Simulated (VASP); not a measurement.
# Si16HC15 (a cell with a defect) in VASP: further runs, part 2 of 2

VASP 6.6.1. The steps go on from the part before.

**4. Single point, PBE**

INCAR reads:

```
PREC = Accurate
ENCUT = 520
EDIFF = 1E-6
ISMEAR = -1
SIGMA = 0.01
LREAL = Auto
LASPH = T
NELM = 120
ALGO = Normal
ISIF = 2
LWAVE = F
LCHARG = F
GGA = PE
NELECT = 124.0
NBANDS = 84
GGA_COMPAT = F
```

KPOINTS reads:

```
regular mesh
0
Gamma
  1 1 1
```

POSCAR reads:

```
Si16HC15
1.0
   -4.3797049987      4.3797049987     -4.3797049987
    4.3797049987      4.3797049987      4.3797049987
    4.3797049987     -4.3797049987     -4.3797049987
Si C H
16 15 1
Direct
   -0.0102225631     -0.0044656262      0.7408765414
    0.0000646409      0.2498119654      0.4936835879
   -0.0087732071      0.4999020567      0.2452163612
   -0.0026249683      0.7562805470      0.0012943022
    0.2439845056     -0.0003342364      0.4922981342
    0.2395397018      0.2498029218      0.2249979132
    0.2439313778      0.5040158916     -0.0048529838
    0.2498664787      0.7561679595      0.7484615671
    0.5083420624     -0.0125258119      0.2595557186
    0.4738612041      0.2498470521     -0.0093280142
    0.4941862452      0.5000148878      0.7423579892
    0.4909076904      0.7433103242      0.4947634403
    0.7410405880     -0.0004484254     -0.0048603085
    0.7422763051      0.2497286209      0.7510600670
    0.7705171719      0.5120369077      0.5216294933
    0.7434349139      0.7432575999      0.2419498120
   -0.0133790103     -0.0030165457     -0.0113699433
   -0.0070920302      0.2498449683      0.7441168804
    0.0033297507      0.5032008783      0.4995085738
   -0.0056104173      0.7497505104      0.2455791417
    0.2375204039     -0.0029050982      0.7378731118
    0.2521727636      0.2498159212      0.4864798150
    0.2394414897      0.5025323857      0.2414591324
    0.2504192231      0.7635577815      0.0016013630
    0.4949542135     -0.0036277569      0.5011283110
    0.4902314731      0.5025404866     -0.0095165664
    0.4943838374      0.7497532239      0.7455777954
    0.7499632145     -0.0036989483      0.2461136187
    0.7352950651      0.2498313068      0.0032686694
    0.7483415553      0.5031953807      0.7545156012
    0.7366231200      0.7360462410      0.4877753950
    0.6171550660      0.2495937750      0.3685000815
```

Potentials or basis: VASP PAW PBE potentials, release 64 (Si, C, H).

Started as:

```
$ cat potpaw_PBE.64/Si/POTCAR potpaw_PBE.64/C/POTCAR potpaw_PBE.64/H/POTCAR > POTCAR
$ mpirun -np 1 vasp_gam > vasp.out
```

Wall time 38 s (1 thread of Intel Xeon (Emerald Rapids), shared host); peak memory 0.4 GiB.

It converged, with:

```
Free energy   : -237.6146 eV
Largest force : 0.985 eV/Å
```

Forces on the atoms (eV/Å):
```
Si   0.055  0.036  0.171
Si   0.195 -0.201 -0.066
Si   0.043 -0.077  0.082
Si  -0.014  0.105 -0.123
Si  -0.043  0.073  0.089
Si   0.676 -0.683 -0.217
Si  -0.045 -0.037  0.161
Si   0.104  0.014 -0.142
Si   0.069  0.083  0.062
Si  -0.676  0.678 -0.220
Si  -0.074  0.021  0.082
Si  -0.099  0.005 -0.127
Si   0.082 -0.025  0.092
Si  -0.196  0.212 -0.090
Si  -0.069 -0.084  0.051
Si  -0.001 -0.096 -0.145
C   -0.200  0.588  0.342
C   -0.003 -0.005  0.051
C   -0.063  0.019  0.189
C    0.010 -0.005 -0.432
C    0.575 -0.204  0.343
C   -0.178  0.176 -0.190
C   -0.582  0.201  0.347
C    0.154  0.147 -0.146
C    0.048 -0.039  0.185
C    0.203 -0.589  0.347
C    0.010 -0.003 -0.421
C   -0.014  0.057  0.186
C    0.165 -0.185 -0.192
C    0.019 -0.041  0.187
C   -0.151 -0.148 -0.149
H    0.000  0.006 -0.308
```

Levels at points of the mesh, in eV from the Fermi level:
| k point | band 59 | band 60 | band 61 | band 62 | band 63 | band 64 | band 65 | band 66 |
| --- | --- | --- | --- | --- | --- | --- | --- | --- |
| (0.00, 0.00, 0.00) | -1.17 | -1.15 | -1.10 | -0.28 | 0.59 | 0.83 | 0.86 | 1.64 |

Caveat: the k points lie up to 1.01 Å⁻¹ apart, too coarse for converged energies, forces and pressures; the cell carries a net charge on a neutralising background, which shifts energy and pressure; the cell is charged against a uniform background, so pressure and absolute levels hang on convention.

**5. Single point, PBE, collinear spin**

INCAR reads:

```
SYSTEM = Si16HC15
PREC = Accurate
ENCUT = 520
EDIFF = 1E-6
ISMEAR = -1
SIGMA = 0.01
LREAL = Auto
LASPH = .True.
NELM = 200
ALGO = Normal
ISIF = 2
LWAVE = .False.
LCHARG = .False.
ISPIN = 2
MAGMOM = 0.01 0.01 0.01 0.01 0.01 0 0.01 0.01 0.02 0.02 0.01 0.01 0.01 0.01 0 0.01 0.02 0 0.02 0 0.01 0 0 0.01 0.02 0.02 -0.01 0.01 0.01 0 0 0
LORBIT = 11
NUPDOWN = 1.0
GGA = PE
NBANDS = 88
GGA_COMPAT = .False.
```

KPOINTS reads:

```
Automatic mesh
0
Gamma
  1 1 1
  0 0 0
```

POSCAR reads:

```
Si16HC15
1.0
   -4.3797049987      4.3797049987     -4.3797049987
    4.3797049987      4.3797049987      4.3797049987
    4.3797049987     -4.3797049987     -4.3797049987
Si C H
16 15 1
Direct
    0.0050285598      0.0012247160      0.7483820265
   -0.0033509805      0.2456755862      0.4955951906
   -0.0033687597      0.4970538600      0.2442015025
    0.0050538456      0.7498636547     -0.0002022909
    0.2506118804     -0.0016211324      0.4940486165
    0.2398579769      0.2544343256      0.2529306112
    0.2506357496      0.4955154191     -0.0030702811
    0.2477984799      0.7432873623      0.7418335500
    0.5008426941     -0.0007870793      0.2262759064
    0.5007786742      0.2276802640     -0.0023077872
    0.5008462887      0.4944304947      0.7497268186
    0.5008370624      0.7512118430      0.4929753959
    0.7538413091     -0.0036749869     -0.0051298561
    0.7510613201      0.2485918354      0.7442751841
    0.7617862217      0.5154015072      0.5139861603
    0.7510413671      0.7457155040      0.2471291884
    0.0034398729     -0.0022617818     -0.0037179752
    0.0008441195      0.2483516263      0.7468976149
   -0.0018281171      0.4951437077      0.4936824563
    0.0008358820      0.7483612324      0.2468938322
    0.2488995626     -0.0081850018      0.7405392510
    0.2462631371      0.2473545602      0.5010788490
    0.2462455416      0.5025610880      0.2458937367
    0.2489452331      0.7420501206     -0.0095997130
    0.5008422080      0.0057449333      0.4878033285
    0.5008314652      0.4892334074      0.0042807242
    0.5008124726      0.7460875617      0.7446156375
    0.7527570611     -0.0060454723      0.2423117236
    0.7527401540      0.2437620130     -0.0075151380
    0.7554424691      0.5019216983      0.7556972290
    0.7554132373      0.7571215464      0.5004684888
    0.5008774759      0.3622227913      0.3607928767
```

Started as:

```
$ cat potpaw_PBE.64/Si/POTCAR potpaw_PBE.64/C/POTCAR potpaw_PBE.64/H/POTCAR > POTCAR
$ mpirun -np 1 vasp_gam > vasp.out
```

Run time: 1.8 min. Hardware: 1 thread of Intel Xeon 8481C, shared host; peak memory 0.54 GiB.

Results (log left out):

- Free energy: -228.2608 eV
- Pressure: 1.0 GPa
- Largest force: 1.188 eV/Å
- Net moment: 1.00 μB per cell
- Valence electrons inside the program's atomic spheres: Si 1.67, 1.63, 1.64 (each value once); C 2.54, 2.55, 2.49, 2.50 (each value once); H 0.64

Forces on the atoms (eV/Å):
```
Si  -0.063  0.641  0.240
Si  -0.063 -0.643 -0.238
Si  -0.063  0.239  0.641
Si  -0.063 -0.241 -0.640
Si  -0.004 -0.340  0.184
Si   0.902  0.116 -0.123
Si  -0.002 -0.185  0.342
Si   0.524  0.756 -0.752
Si  -0.680 -0.245 -0.245
Si  -0.676  0.247  0.242
Si   0.171  0.445  0.444
Si   0.166 -0.445 -0.443
Si   0.523 -0.754  0.754
Si  -0.004  0.186 -0.341
Si   0.901 -0.118  0.119
Si  -0.001  0.343 -0.186
C   -0.071  0.778 -0.776
C    0.018 -0.004 -0.003
C   -0.073 -0.779  0.775
C    0.018 -0.004 -0.002
C   -0.072 -0.247 -0.187
C   -0.514  0.595 -0.013
C   -0.513  0.014 -0.597
C   -0.075  0.186  0.248
C    0.228  0.179  0.178
C    0.228 -0.180 -0.177
C   -0.221  0.000  0.000
C   -0.074  0.249  0.186
C   -0.073 -0.184 -0.248
C   -0.509 -0.014  0.598
C   -0.509 -0.591  0.018
H    0.642  0.001  0.001
```

Stress tensor (GPa, compression positive):
```
 2.23  0.00 -0.01
 0.00  0.35 -2.12
-0.01 -2.12  0.34
```

Caveat: the k points lie up to 1.01 Å⁻¹ apart, too coarse for converged energies, forces and pressures; the total moment is fixed, so each spin has its own Fermi level and the state may be an excited one.
